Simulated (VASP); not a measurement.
AlPH, 3 atoms in the cell. The cell holds a slab with vacuum, 3 atoms: a = 3.926 Å, b = 3.926 Å, c = 17.009 Å, α = 90.00°, β = 90.00°, γ = 120.00°. 

| Property | Result |
| --- | --- |
| Program | VASP 6.6.1 |
| Task | single point |
| Functional | PBE |
| Dispersion | D3(BJ) |
| Potentials or basis | VASP PAW PBE potentials, release 64 (Al, P, H) |
| Cutoff | 400 eV |
| k mesh | 9 × 9 × 1 |
| Occupations | gaussian, width 0.05 eV |
| Spin | collinear spin |
| Starting moments | [0.0, 0.0, 1.0] μB |
| Dipole correction | yes |
| Further INCAR settings | ALGO = Normal; EDIFF = 1e-06; NBANDS = 16; NELMDL = -8 |

Potentials or basis: VASP PAW PBE potentials, release 64 (Al, P, H).

The run is started by

```console
$ cat potpaw_PBE.64/Al/POTCAR potpaw_PBE.64/P/POTCAR potpaw_PBE.64/H/POTCAR > POTCAR
$ mpirun -np 1 vasp_std > vasp.out
```

Hardware: 1 thread of Intel Xeon 8259CL (shared host).

How long does it take, and how much memory?

It took 6.3 min on 1 thread of Intel Xeon 8259CL, with other jobs on the host, peak memory 0.4 GiB. Counts: scf iterations 30, k points 25.
